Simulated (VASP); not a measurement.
# CsPb2Br5 (I4/mcm) in VASP: notebook

Runs on CsPb2Br5. Level: PBE. Tasks: single point.

All numbers are computed with VASP 6.6.1; they aren't measurements. Logs are shortened: lines on timing, memory, paths and dates and some standing lists are left out, and cuts for length are marked.

### 1 The cell of the first run

Symmetry: I4/mcm, No. 140, tetragonal system. The conventional cell has a = 8.608 Å, b = 8.608 Å, c = 16.069 Å, α = 90.00°, β = 90.00°, γ = 90.00°. Cs (site symmetry 422) has 10 Br at 3.84 to 4.02 Å and 8 Pb at 5.13 Å within 5.2 Å. Pb (site symmetry m2m) has 8 Br at 2.93 to 3.42 Å within 3.9 Å. Br (site symmetry 4/m) has 4 Pb at 3.20 Å and 8 Br at 3.82 Å and 2 Cs at 4.02 Å within 4.2 Å. Within 4.0 Å of Br (site symmetry m) lie 3 Pb at 2.93 to 3.42 Å and 4 Br at 3.73 to 3.97 Å and 2 Cs at 3.84 Å.

### 2 Single point, PBE

File INCAR:

```
SYSTEM = CsPb2Br5
PREC = Accurate
ENCUT = 520
EDIFF = 1E-6
ISMEAR = 0
SIGMA = 0.02
LREAL = Auto
LASPH = .True.
NELM = 80
ALGO = Normal
ISIF = 2
LWAVE = .False.
LCHARG = .False.
GGA = PE
NBANDS = 86
KPAR = 4
```

File KPOINTS:

```
Automatic mesh
0
Gamma
  4 4 4
  0 0 0
```

File POSCAR:

```
CsPb2Br5
1.0
   -4.3037502380      4.3037502380      8.0343503141
    4.3037502380     -4.3037502380      8.0343503141
    4.3037502380      4.3037502380     -8.0343503141
Cs Pb Br
2 4 10
Direct
    0.7500000000      0.7500000000      0.0000000000
    0.2500000000      0.2500000000      0.0000000000
    0.6694555016      0.8305444984      0.5000000000
    0.3305444984      0.1694555016      0.5000000000
    0.8305444984      0.3305444984      0.1610889968
    0.1694555016      0.6694555016      0.8389110032
    0.5000000000      0.5000000000      0.0000000000
    0.0000000000      0.0000000000      0.0000000000
    0.7231377814      0.5297986715      0.5000000000
    0.2768622186      0.4702013285      0.5000000000
    0.0297986715      0.2231377814      0.5000000000
    0.9702013285      0.7768622186      0.5000000000
    0.5297986715      0.0297986715      0.8066608901
    0.4702013285      0.9702013285      0.1933391099
    0.2231377814      0.7231377814      0.1933391099
    0.7768622186      0.2768622186      0.8066608901
```

Potentials or basis: VASP PAW PBE potentials, release 64 (Cs_sv, Pb_d, Br).

Run with:

```console
cat potpaw_PBE.64/Cs_sv/POTCAR potpaw_PBE.64/Pb_d/POTCAR potpaw_PBE.64/Br/POTCAR > POTCAR
mpirun -np 4 vasp_std > vasp.out
```

OUTCAR:

```text
SYSTEM = CsPb2Br5
   PREC = Accurate
   ENCUT = 520
   EDIFF = 1E-6
   ISMEAR = 0
   LREAL = Auto
   LASPH = .True.
   NELM = 80
   ISIF = 2
   GGA = PE

 ion  position               nearest neighbor table
   1  0.750  0.750  0.000-
   2  0.250  0.250  0.000-
   3  0.669  0.831  0.500-   9 2.93  12 2.93   8 3.20   7 3.20  14 3.42  13 3.42  16 3.42  15 3.42
                             4 4.13
   4  0.331  0.169  0.500-  10 2.93  11 2.93   7 3.20   8 3.20  14 3.42  13 3.42  16 3.42  15 3.42
                             3 4.13
   5  0.831  0.331  0.161-  16 2.93  13 2.93   7 3.20   8 3.20  12 3.42  10 3.42   9 3.42  11 3.42
                             6 4.13
   6  0.169  0.669  0.839-  15 2.93  14 2.93   7 3.20   8 3.20   9 3.42  11 3.42  12 3.42  10 3.42
                             5 4.13
   7  0.500  0.500  0.000-   5 3.20   6 3.20   3 3.20   4 3.20
   8  0.000  0.000  0.000-   5 3.20   6 3.20   4 3.20   3 3.20
   9  0.723  0.530  0.500-   3 2.93   6 3.42   5 3.42
  10  0.277  0.470  0.500-   4 2.93   5 3.42   6 3.42
  11  0.030  0.223  0.500-   4 2.93   6 3.42   5 3.42
  12  0.970  0.777  0.500-   3 2.93   5 3.42   6 3.42
  13  0.530  0.030  0.807-   5 2.93   3 3.42   4 3.42
  14  0.470  0.970  0.193-   6 2.93   3 3.42   4 3.42
  15  0.223  0.723  0.193-   6 2.93   4 3.42   3 3.42
  16  0.777  0.277  0.807-   5 2.93   4 3.42   3 3.42

  LATTYP: Found a body centered tetragonal cell.
 ALAT       =     8.6075004760
 C/A-ratio  =     1.8668254127

  Lattice vectors:

 A1 = (  -4.3037502380,   4.3037502380,   8.0343503141)
 A2 = (   4.3037502380,  -4.3037502380,   8.0343503141)
 A3 = (   4.3037502380,   4.3037502380,  -8.0343503141)

Analysis of symmetry for initial positions (statically):
=====================================================================
 Subroutine PRICEL returns:
 Original cell was already a primitive cell.

 Routine SETGRP: Setting up the symmetry group for a
 body centered tetragonal supercell.

 Subroutine GETGRP returns: Found 16 space group operations
 (whereof  8 operations were pure point group operations)
 out of a pool of 16 trial point group operations.

The static configuration has the point symmetry C_4h.
 The point group associated with its full space group is D_4h.

Analysis of symmetry for dynamics (positions and initial velocities):
=====================================================================
 Subroutine PRICEL returns:
 Original cell was already a primitive cell.

 Routine SETGRP: Setting up the symmetry group for a
 body centered tetragonal supercell.

 Subroutine GETGRP returns: Found 16 space group operations
 (whereof  8 operations were pure point group operations)
 out of a pool of 16 trial point group operations.

The dynamic configuration has the point symmetry C_4h.
 The point group associated with its full space group is D_4h.

 Subroutine INISYM returns: Found 16 space group operations
 (whereof  8 operations are pure point group operations),
 and found     1 'primitive' translations

----------------------------------------------------------------------------------------

                                     Primitive cell

  volume of cell :     595.2575

  direct lattice vectors                    reciprocal lattice vectors
    -4.303750238  4.303750238  8.034350314     0.000000000  0.116177746  0.062232786
     4.303750238 -4.303750238  8.034350314     0.116177746  0.000000000  0.062232786
     4.303750238  4.303750238 -8.034350314     0.116177746  0.116177746  0.000000000

  length of vectors
    10.079450243 10.079450243 10.079450243     0.131796010  0.131796010  0.164300143

  position of ions in fractional coordinates (direct lattice)
     0.750000000  0.750000000  0.000000000
     0.250000000  0.250000000  0.000000000
     0.669455502  0.830544498  0.500000000
     0.330544498  0.169455502  0.500000000
     0.830544498  0.330544498  0.161088997
     0.169455502  0.669455502  0.838911003
[... 8 lines left out ...]
     0.223137781  0.723137781  0.193339110
     0.776862219  0.276862219  0.806660890

  ion indices of the primitive-cell ions
   primitive index   ion index
                 1           1
                 2           2
                 3           3
                 4           4
                 5           5
                 6           6
[... 8 lines left out ...]
                15          15
                16          16

----------------------------------------------------------------------------------------

 KPOINTS: Automatic mesh

Automatic generation of k-mesh.
 Grid dimensions read from file:
 generate k-points for:    4    4    4

 Generating k-lattice:

  Cartesian coordinates                     Fractional coordinates (reciprocal lattice)
     0.000000000  0.029044436  0.015558196     0.250000000 -0.000000000  0.000000000
     0.029044436  0.000000000  0.015558196    -0.000000000  0.250000000  0.000000000
     0.029044436  0.029044436  0.000000000     0.000000000  0.000000000  0.250000000

  Length of vectors
     0.032949002  0.032949002  0.041075036

  Shift w.r.t. Gamma in fractional coordinates (k-lattice)
     0.000000000  0.000000000  0.000000000

 Subroutine IBZKPT returns following result:
 ===========================================

 Found     13 irreducible k-points:

 Following reciprocal coordinates:
            Coordinates               Weight
  0.000000  0.000000  0.000000      1.000000
  0.250000  0.000000 -0.000000      8.000000
  0.500000  0.000000 -0.000000      4.000000
  0.250000  0.250000 -0.000000      8.000000
  0.500000  0.250000 -0.000000     16.000000
 -0.250000  0.250000  0.000000      4.000000
  0.500000  0.500000 -0.000000      2.000000
  0.250000  0.250000  0.250000      2.000000
 -0.250000  0.250000  0.250000      4.000000
  0.500000  0.500000  0.250000      4.000000
 -0.250000  0.500000  0.250000      8.000000
 -0.250000 -0.250000  0.250000      2.000000
  0.500000  0.500000  0.500000      1.000000
   k-points           NKPTS =     13   k-points in BZ     NKDIM =     13   number of bands    NBANDS=     86
   number of dos      NEDOS =    301   number of ions     NIONS =     16
   total plane-waves  NPLWV = 512000
   dimension x,y,z NGX =    80 NGY =   80 NGZ =   80
   dimension x,y,z NGXF=   160 NGYF=  160 NGZF=  160
   ions per type =               2   4  10
   NGX,Y,Z   is equivalent  to a cutoff of  13.19, 13.19, 13.19 a.u.
   NGXF,Y,Z  is equivalent  to a cutoff of  26.39, 26.39, 26.39 a.u.
 SYSTEM =  CsPb2Br5
   PREC   = accura    normal or accurate (medium, high low for compatibility)
   ISTART =      0    job   : 0-new  1-cont  2-samecut
   ICHARG =      2    charge: 1-file 2-atom 10-const
   ISPIN  =      1    spin polarized calculation?
   LNONCOLLINEAR =      F non collinear calculations
   LSORBIT =      F    spin-orbit coupling
   LASPH  =      T    aspherical Exc in radial PAW
   ENCUT  =  520.0 eV  38.22 Ry    6.18 a.u.  18.74 18.74 18.74*2*pi/ulx,y,z
   NELM   =     80;   NELMIN=  2; NELMDL= -5     # of ELM steps
   EDIFF  = 0.1E-05   stopping-criterion for ELM
   LREAL  =      T    real-space projection
   EDIFFG = 0.1E-04   stopping-criterion for IOM
   NSW    =      0    number of steps for IOM
   IBRION =     -1    ionic relax: 0-MD 1-quasi-New 2-CG
   NFREE  =      0    steps in history (QN), initial steepest desc. (CG)
   ISIF   =      2    stress and relaxation
   ISYM   =      2    0-nonsym 1-usesym 2-fastsym
   POTIM  = 0.5000    time-step for ionic-motion
   TEBEG  =    0.0;   TEEND  =   0.0 temperature during run
   PSTRESS=    0.0 pullay stress
   NELECT =     144.0000    total number of electrons
   NUPDOWN=      -1.0000    fix difference up-down
   EMIN   =  10.00;   EMAX   =-10.00  energy-range for DOS
   EFERMI =   0.00;   METHOD = LEGACY
   ISMEAR =     0;   SIGMA  =   0.02  broadening in eV -4-tet -1-fermi 0-gaus
   EFERMI_NEDOS =   21; number of points for ismear=-14 and -15
   IALGO  =     38    algorithm
   IMIX   =      4    mixing-type and parameters
     AMIX     =   0.40;   BMIX     =  1.00
     AMIX_MAG =   1.60;   BMIX_MAG =  1.00
  volume/ion in A,a.u.               =      37.20       251.06
  Fermi-wavevector in a.u.,A,eV,Ry     =   1.020064  1.927641 14.157274  1.040530
  Thomas-Fermi vector in A             =   2.153613
   LORBIT       =      0    0 simple, 1 ext, 2 COOP (PROOUT), +10 PAW based schemes
   GGA     = PE    functional components
   LHFCALC =     F    Hartree Fock is set to
   AEXX    =    0.0000 exact exchange contribution
   IVDW    =     0    specifies the selected vdW correction
   LEPSILON=     F    determine dielectric tensor
   LRPA    =     F    only Hartree local field effects (RPA)
 non-spin polarized calculation
 Gauss-broadening in eV      SIGMA  =   0.02
  energy-cutoff  :      520.00
  volume of cell :      595.26
 maximum number of plane-waves:     16070
 NGX is ok and might be reduce to    80

 number of electron     144.0000011 magnetization

 Free energy of the ion-electron system (eV)
  ---------------------------------------------------
  ext. energy  EPLUGINS =         0.00000000
  ---------------------------------------------------
  free energy    TOTEN  =       -51.17627185 eV

  energy without entropy =      -51.17627185  energy(sigma->0) =      -51.17627185

 E-fermi :   0.4568     XC(G=0):  -8.0003

 val. band max:        0.3281588982   @ k =  -0.2500   0.2500   0.2500
 cond. band min:       3.4031230699   @ k =   0.5000   0.5000   0.5000
 fundamental gap:      3.0749641718
 Fermi energy:         0.4568192444

 k-point     1 :       0.0000    0.0000    0.0000
  band No.  band energies     occupation
      1     -19.2862      2.00000
      2     -19.2841      2.00000
      3     -15.4073      2.00000
      4     -15.3895      2.00000
      5     -15.3747      2.00000
      6     -15.3720      2.00000
[... 76 lines left out ...]
     83       5.8151      0.00000
     84       5.8151      0.00000

 k-point     2 :       0.2500    0.0000   -0.0000
  band No.  band energies     occupation
      1     -19.2859      2.00000
      2     -19.2844      2.00000
      3     -15.4051      2.00000
      4     -15.3857      2.00000
      5     -15.3821      2.00000
      6     -15.3743      2.00000
[... 946 lines left out ...]
     83       5.7197      0.00000
     84       5.7197      0.00000

 k-point    13 :       0.5000    0.5000    0.5000
  band No.  band energies     occupation
      1     -19.2861      2.00000
      2     -19.2842      2.00000
      3     -15.4072      2.00000
      4     -15.3895      2.00000
      5     -15.3747      2.00000
      6     -15.3721      2.00000
[... 76 lines left out ...]
     83       5.6303      0.00000
     84       5.6303      0.00000
 [bands above 84 left out]

------------------------ aborting loop because EDIFF is reached ----------------------------------------

  FORCE on cell =-STRESS in cart. coord.  units (eV):
  Direction    XX          YY          ZZ          XY          YZ          ZX
  --------------------------------------------------------------------------------------
  -------------------------------------------------------------------------------------
  Total       -0.0312424     -0.0312424     -0.0389408      0.0000000      0.0000000      0.0000000
  in kB       -0.0840912     -0.0840912     -0.1048118      0.0000000      0.0000000      0.0000000
  external PRESSURE =      -0.0909981 kB  Pullay stress =       0.0000000 kB

 VOLUME and BASIS-vectors are now :
 -----------------------------------------------------------------------------
  energy-cutoff  :      520.00
  volume of cell :      595.26
      direct lattice vectors                 reciprocal lattice vectors
    -4.303750238  4.303750238  8.034350314     0.000000000  0.116177746  0.062232786
     4.303750238 -4.303750238  8.034350314     0.116177746  0.000000000  0.062232786
     4.303750238  4.303750238 -8.034350314     0.116177746  0.116177746  0.000000000

 POSITION                                       TOTAL-FORCE (eV/Angst)
 -----------------------------------------------------------------------------------
      0.00000      0.00000     12.05153         0.000000     -0.000000     -0.000000
      0.00000      0.00000      4.01718         0.000000     -0.000000     -0.000000
      2.84516      1.45859      8.03435        -0.002911      0.002911     -0.000000
      1.45859      2.84516      0.00000         0.002911     -0.002911     -0.000000
     -1.45859      2.84516      8.03435        -0.002911     -0.002911     -0.000000
      5.76234      1.45859     -0.00000         0.002911      0.002911      0.000000
[... 8 lines left out ...]
      2.98396     -1.31979      6.04936        -0.001075     -0.001075      0.005383
      1.31979      5.62354      1.98500         0.001075      0.001075     -0.005383
 -----------------------------------------------------------------------------------
    total drift:                                0.000000      0.000000      0.000000

  FREE ENERGIE OF THE ION-ELECTRON SYSTEM (eV)
  ---------------------------------------------------
  free  energy   TOTEN  =       -51.1762718499 eV

  energy  without entropy=      -51.1762718499  energy(sigma->0) =      -51.17627185
```

Run time: 7.8 min. Hardware: 4 MPI ranks of Intel Xeon 6975P-C (Granite Rapids), shared host; peak memory 1.2 GiB.

What came out:

- Free energy: -51.1763 eV
- Pressure: 0.0 GPa
- Largest force: 0.006 eV/Å
- Band gap on the k mesh: 3.07 eV (least direct gap 3.17 eV)

Forces in eV/Å, atoms in the order of the input:
```
Cs   0.000  0.000  0.000
Cs   0.000  0.000  0.000
Pb  -0.003  0.003  0.000
Pb   0.003 -0.003  0.000
Pb  -0.003 -0.003  0.000
Pb   0.003  0.003  0.000
Br   0.000  0.000  0.000
Br   0.000  0.000  0.000
Br   0.001 -0.001  0.005
Br  -0.001  0.001 -0.005
Br  -0.001  0.001  0.005
Br   0.001 -0.001 -0.005
Br   0.001  0.001  0.005
Br  -0.001 -0.001 -0.005
Br  -0.001 -0.001  0.005
Br   0.001  0.001 -0.005
```

Caveat: spin-orbit coupling is left out, which moves the levels of the heavy elements. A k mesh can miss the band edges.

(Part 1 of 2 ends here.)
